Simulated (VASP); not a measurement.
# Ti in VASP: single point with PBE

Aim: the single point of Ti with PBE.

All numbers are computed with VASP 6.6.1; they aren't measurements. Logs are shortened: lines on timing, memory, paths and dates and some standing lists are left out, and cuts for length are marked.

## Step 1: The cell of the first run

The cell holds a slab with vacuum, 4 atoms: a = 2.936 Å, b = 2.936 Å, c = 33.741 Å, α = 90.00°, β = 90.00°, γ = 120.00°.

## Step 2: Single point, PBE

Input file INCAR:

```
SYSTEM = Ti
ALGO     = Normal         ! electronic algorithm
DIPOL    = 0.5 0.5 0.397
EDIFF    = 1E-6           ! SCF threshold, eV
ENCUT    = 400            ! plane-wave cutoff, eV
GGA      = PE             ! functional
GGA_COMPAT= .FALSE.      
IDIPOL   = 3            
ISIF     = 2              ! what is computed and relaxed
ISMEAR   = 1              ! smearing method
LASPH    = .TRUE.         ! aspherical terms in the spheres
LCHARG   = .FALSE.        ! write CHGCAR
LDIPOL   = .TRUE.       
LREAL    = .FALSE.        ! projectors in reciprocal space
LWAVE    = .FALSE.        ! write WAVECAR
NBANDS   = 32             ! bands
NELM     = 120            ! most SCF steps
NELMDL   = -8           
PREC     = Accurate       ! precision mode
SIGMA    = 0.1            ! smearing width, eV
```

Input file KPOINTS:

```
k-points
0
G
  15 15 1
  0 0 0
```

Input file POSCAR:

```
Ti
1.0
    2.9361876914      0.0000000000      0.0000000000
   -1.4680938457      2.5428131310      0.0000000000
    0.0000000000      0.0000000000     33.7413564300
Ti
4
Direct
    0.3333333333      0.6666666667      0.2963721989
    0.6666666667      0.3333333333      0.3603454305
    0.3333333333      0.6666666667      0.4322724216
    0.6666666667      0.3333333333      0.4991317628
```

Potentials or basis: VASP PAW PBE potentials, release 64 (Ti_sv).

On the command line:

```bash
$ cat potpaw_PBE.64/Ti_sv/POTCAR > POTCAR
$ mpirun -np 1 vasp_std > vasp.out
```

OUTCAR:

```text
SYSTEM = Ti
   EDIFF = 1E-6
   ENCUT = 400
   GGA = PE
   ISIF = 2
   ISMEAR = 1
   LASPH = .TRUE.
   LREAL = .FALSE.
   NELM = 120
   NELMDL = -8
   PREC = Accurate

 ion  position               nearest neighbor table
   1  0.333  0.667  0.296-   2 2.74   2 2.74   2 2.74
   2  0.667  0.333  0.360-   1 2.74   1 2.74   1 2.74
   3  0.333  0.667  0.432-   4 2.82   4 2.82   4 2.82
   4  0.667  0.333  0.499-   3 2.82   3 2.82   3 2.82

  LATTYP: Found a hexagonal cell.
 ALAT       =     2.9361876914
 C/A-ratio  =    11.4915529851

  Lattice vectors:

 A1 = (   2.9361876914,   0.0000000000,   0.0000000000)
 A2 = (  -1.4680938457,   2.5428131310,   0.0000000000)
 A3 = (   0.0000000000,   0.0000000000,  33.7413564300)

Analysis of symmetry for initial positions (statically):
=====================================================================
 Subroutine PRICEL returns:
 Original cell was already a primitive cell.

 Routine SETGRP: Setting up the symmetry group for a
 hexagonal supercell.

 Subroutine GETGRP returns: Found  6 space group operations
 (whereof  6 operations were pure point group operations)
 out of a pool of 24 trial point group operations.

The static configuration has the point symmetry C_3v.

Analysis of symmetry for dynamics (positions and initial velocities):
=====================================================================
 Subroutine PRICEL returns:
 Original cell was already a primitive cell.

 Routine SETGRP: Setting up the symmetry group for a
 hexagonal supercell.

 Subroutine GETGRP returns: Found  6 space group operations
 (whereof  6 operations were pure point group operations)
 out of a pool of 24 trial point group operations.

The dynamic configuration has the point symmetry C_3v.

 Subroutine INISYM returns: Found  6 space group operations
 (whereof  6 operations are pure point group operations),
 and found     1 'primitive' translations

----------------------------------------------------------------------------------------

                                     Primitive cell

  volume of cell :     251.9189

  direct lattice vectors                    reciprocal lattice vectors
     2.936187691  0.000000000  0.000000000     0.340577683  0.196632617  0.000000000
    -1.468093846  2.542813131  0.000000000     0.000000000  0.393265234  0.000000000
     0.000000000  0.000000000 33.741356430     0.000000000  0.000000000  0.029637220

  length of vectors
     2.936187691  2.936187691 33.741356430     0.393265234  0.393265234  0.029637220

  position of ions in fractional coordinates (direct lattice)
     0.333333333  0.666666667  0.296372199
     0.666666667  0.333333333  0.360345430
     0.333333333  0.666666667  0.432272422
     0.666666667  0.333333333  0.499131763

  ion indices of the primitive-cell ions
   primitive index   ion index
                 1           1
                 2           2
                 3           3
                 4           4

----------------------------------------------------------------------------------------

 KPOINTS: k-points

Automatic generation of k-mesh.
 Grid dimensions read from file:
 generate k-points for:   15   15    1

 Generating k-lattice:

  Cartesian coordinates                     Fractional coordinates (reciprocal lattice)
     0.022705179  0.013108841  0.000000000     0.066666667  0.000000000  0.000000000
     0.000000000  0.026217682  0.000000000     0.000000000  0.066666667  0.000000000
     0.000000000  0.000000000  0.029637220     0.000000000  0.000000000  1.000000000

  Length of vectors
     0.026217682  0.026217682  0.029637220

  Shift w.r.t. Gamma in fractional coordinates (k-lattice)
     0.000000000  0.000000000  0.000000000

 Subroutine IBZKPT returns following result:
 ===========================================

 Found     27 irreducible k-points:

 Following reciprocal coordinates:
            Coordinates               Weight
  0.000000  0.000000  0.000000      1.000000
  0.066667  0.000000  0.000000      6.000000
  0.133333 -0.000000  0.000000      6.000000
  0.200000 -0.000000  0.000000      6.000000
  0.266667 -0.000000  0.000000      6.000000
  0.333333  0.000000  0.000000      6.000000
[... 16 lines left out ...]
  0.333333  0.200000  0.000000     12.000000
  0.400000  0.200000  0.000000      6.000000
 [... further k-points ...]
   k-points           NKPTS =     27   k-points in BZ     NKDIM =     27   number of bands    NBANDS=     32
   number of dos      NEDOS =    301   number of ions     NIONS =      4
   total plane-waves  NPLWV =  89600
   dimension x,y,z NGX =    20 NGY =   20 NGZ =  224
   dimension x,y,z NGXF=    40 NGYF=   40 NGZF=  448
   ions per type =               4
   NGX,Y,Z   is equivalent  to a cutoff of  11.32, 11.32, 11.04 a.u.
   NGXF,Y,Z  is equivalent  to a cutoff of  22.65, 22.65, 22.07 a.u.
 SYSTEM =  Ti
   PREC   = accura    normal or accurate (medium, high low for compatibility)
   ISTART =      0    job   : 0-new  1-cont  2-samecut
   ICHARG =      2    charge: 1-file 2-atom 10-const
   ISPIN  =      1    spin polarized calculation?
   LNONCOLLINEAR =      F non collinear calculations
   LSORBIT =      F    spin-orbit coupling
   LASPH  =      T    aspherical Exc in radial PAW
   ENCUT  =  400.0 eV  29.40 Ry    5.42 a.u.   4.79  4.79 55.02*2*pi/ulx,y,z
   NELM   =    120;   NELMIN=  2; NELMDL= -8     # of ELM steps
   EDIFF  = 0.1E-05   stopping-criterion for ELM
   LREAL  =      F    real-space projection
   EDIFFG = 0.1E-04   stopping-criterion for IOM
   NSW    =      0    number of steps for IOM
   IBRION =     -1    ionic relax: 0-MD 1-quasi-New 2-CG
   NFREE  =      0    steps in history (QN), initial steepest desc. (CG)
   ISIF   =      2    stress and relaxation
   ISYM   =      2    0-nonsym 1-usesym 2-fastsym
   POTIM  = 0.5000    time-step for ionic-motion
   TEBEG  =    0.0;   TEEND  =   0.0 temperature during run
   PSTRESS=    0.0 pullay stress
   NELECT =      48.0000    total number of electrons
   NUPDOWN=      -1.0000    fix difference up-down
   EMIN   =  10.00;   EMAX   =-10.00  energy-range for DOS
   EFERMI =   0.00;   METHOD = LEGACY
   ISMEAR =     1;   SIGMA  =   0.10  broadening in eV -4-tet -1-fermi 0-gaus
   EFERMI_NEDOS =   21; number of points for ismear=-14 and -15
   IALGO  =     38    algorithm
   IMIX   =      4    mixing-type and parameters
     AMIX     =   0.40;   BMIX     =  1.00
     AMIX_MAG =   1.60;   BMIX_MAG =  1.00
  volume/ion in A,a.u.               =      62.98       425.01
  Fermi-wavevector in a.u.,A,eV,Ry     =   0.942038  1.780193 12.074288  0.887435
  Thomas-Fermi vector in A             =   2.069608
   LORBIT       =      0    0 simple, 1 ext, 2 COOP (PROOUT), +10 PAW based schemes
   GGA     = PE    functional components
   LHFCALC =     F    Hartree Fock is set to
   AEXX    =    0.0000 exact exchange contribution
   IVDW    =     0    specifies the selected vdW correction
   LEPSILON=     F    determine dielectric tensor
   LRPA    =     F    only Hartree local field effects (RPA)
 non-spin polarized calculation
 Methfessel and Paxton  Order N= 1 SIGMA  =   0.10
  energy-cutoff  :      400.00
  volume of cell :      251.92
 maximum number of plane-waves:      4610
 NGX is ok and might be reduce to    20

 dipolmoment           0.000000      0.000000     -0.001429 electrons x Angstroem

 number of electron      48.0000004 magnetization

 dipolmoment           0.000000      0.000000      0.002876 electrons x Angstroem

 Free energy of the ion-electron system (eV)
  ---------------------------------------------------
  ext. energy  EPLUGINS =         0.00000000
  ---------------------------------------------------
  free energy    TOTEN  =       -29.46322263 eV

  energy without entropy =      -29.46319548  energy(sigma->0) =      -29.46321358

 E-fermi :  -0.8369     XC(G=0):  -3.8014

 val. band max:       -0.8472814322   @ k =   0.3333   0.2000   0.0000
 cond. band min:      -0.8328955251   @ k =   0.4000   0.2000   0.0000
 fundamental gap:      0.0143859071
 Fermi energy:        -0.8369205055

 k-point     1 :       0.0000    0.0000    0.0000
  band No.  band energies     occupation
      1     -57.7871      2.00000
      2     -57.7363      2.00000
      3     -57.5891      2.00000
      4     -57.5111      2.00000
      5     -34.2789      2.00000
      6     -34.2032      2.00000
[... 24 lines left out ...]
     31       0.2158     -0.00000
     32       0.2194     -0.00000

 k-point     2 :       0.0667    0.0000    0.0000
  band No.  band energies     occupation
      1     -57.7836      2.00000
      2     -57.7325      2.00000
      3     -57.5861      2.00000
      4     -57.5088      2.00000
      5     -34.2716      2.00000
      6     -34.1994      2.00000
[... 24 lines left out ...]
     31       0.1639     -0.00000
     32       0.2712     -0.00000

 k-point     3 :       0.1333   -0.0000    0.0000
  band No.  band energies     occupation
      1     -57.7737      2.00000
      2     -57.7218      2.00000
      3     -57.5776      2.00000
      4     -57.5024      2.00000
      5     -34.2507      2.00000
      6     -34.1894      2.00000
[... 24 lines left out ...]
     31       0.2349     -0.00000
     32       0.3036     -0.00000

 k-point     4 :       0.2000   -0.0000    0.0000
  band No.  band energies     occupation
      1     -57.7593      2.00000
      2     -57.7061      2.00000
      3     -57.5652      2.00000
      4     -57.4930      2.00000
      5     -34.2204      2.00000
      6     -34.1767      2.00000
[... 654 lines left out ...]
     31       1.1397     -0.00000
     32       1.3433      0.00000

 k-point    23 :       0.3333    0.2000    0.0000
  band No.  band energies     occupation
      1     -57.7033      2.00000
      2     -57.6447      2.00000
      3     -57.5160      2.00000
      4     -57.4585      2.00000
      5     -34.1786      2.00000
      6     -34.1572      2.00000
[... 24 lines left out ...]
     31       1.2144      0.00000
     32       1.6228      0.00000

 k-point    24 :       0.4000    0.2000    0.0000
  band No.  band energies     occupation
      1     -57.7005      2.00000
      2     -57.6416      2.00000
      3     -57.5135      2.00000
      4     -57.4569      2.00000
      5     -34.1840      2.00000
      6     -34.1596      2.00000
[... 24 lines left out ...]
     31       1.2602      0.00000
     32       1.7893      0.00000

 [... further k-points ...]

------------------------ aborting loop because EDIFF is reached ----------------------------------------

 vacuum level on the upper side and lower side of the slab       (xc-potential included)         0.026        -0.042

  FORCE on cell =-STRESS in cart. coord.  units (eV):
  Direction    XX          YY          ZZ          XY          YZ          ZX
  --------------------------------------------------------------------------------------
  -------------------------------------------------------------------------------------
  Total       -1.1881389     -1.1881389     -1.4409424      0.0000000      0.0000000      0.0000000
  in kB       -7.5564357     -7.5564357     -9.1642392      0.0000000      0.0000000      0.0000000
  external PRESSURE =      -8.0923702 kB  Pullay stress =       0.0000000 kB

 VOLUME and BASIS-vectors are now :
 -----------------------------------------------------------------------------
  energy-cutoff  :      400.00
  volume of cell :      251.92
      direct lattice vectors                 reciprocal lattice vectors
     2.936187691  0.000000000  0.000000000     0.340577683  0.196632617  0.000000000
    -1.468093846  2.542813131  0.000000000     0.000000000  0.393265234  0.000000000
     0.000000000  0.000000000 33.741356430     0.000000000  0.000000000  0.029637220

 POSITION                                       TOTAL-FORCE (eV/Angst)
 -----------------------------------------------------------------------------------
     -0.00000      1.69521     10.00000        -0.000000      0.000000      0.006254
      1.46809      0.84760     12.15854        -0.000000     -0.000000      0.002161
     -0.00000      1.69521     14.58546         0.000000     -0.000000      0.437659
      1.46809      0.84760     16.84138         0.000000     -0.000000     -0.446074
 -----------------------------------------------------------------------------------
    total drift:                               -0.000000     -0.000000     -0.001991

  FREE ENERGIE OF THE ION-ELECTRON SYSTEM (eV)
  ---------------------------------------------------
  free  energy   TOTEN  =       -29.4632226284 eV

  energy  without entropy=      -29.4631954845  energy(sigma->0) =      -29.46321358

 vacuum level on the upper side and lower side of the slab         3.657         3.588
```

Wall time 6.3 min (1 thread of Intel Xeon 8259CL, shared host); peak memory 0.34 GiB.

Results:

```
Free energy            : -29.4632 eV
Largest force          : 0.446 eV/Å
Band gap on the k mesh : zero (bands 24 and 25 overlap by 1.12 eV)
```

Forces in eV/Å, atoms in the order of the input:
```
Ti   0.000  0.000  0.006
Ti   0.000  0.000  0.002
Ti   0.000  0.000  0.438
Ti   0.000  0.000 -0.446
```

Levels at points of the mesh, in eV from the Fermi level:
| k point | band 21 | band 22 | band 23 | band 24 | band 25 | band 26 | band 27 | band 28 |
| --- | --- | --- | --- | --- | --- | --- | --- | --- |
| (0.00, 0.00, 0.00) | -0.30 | -0.02 | 0.45 | 0.63 | 0.63 | 0.64 | 0.70 | 0.70 |
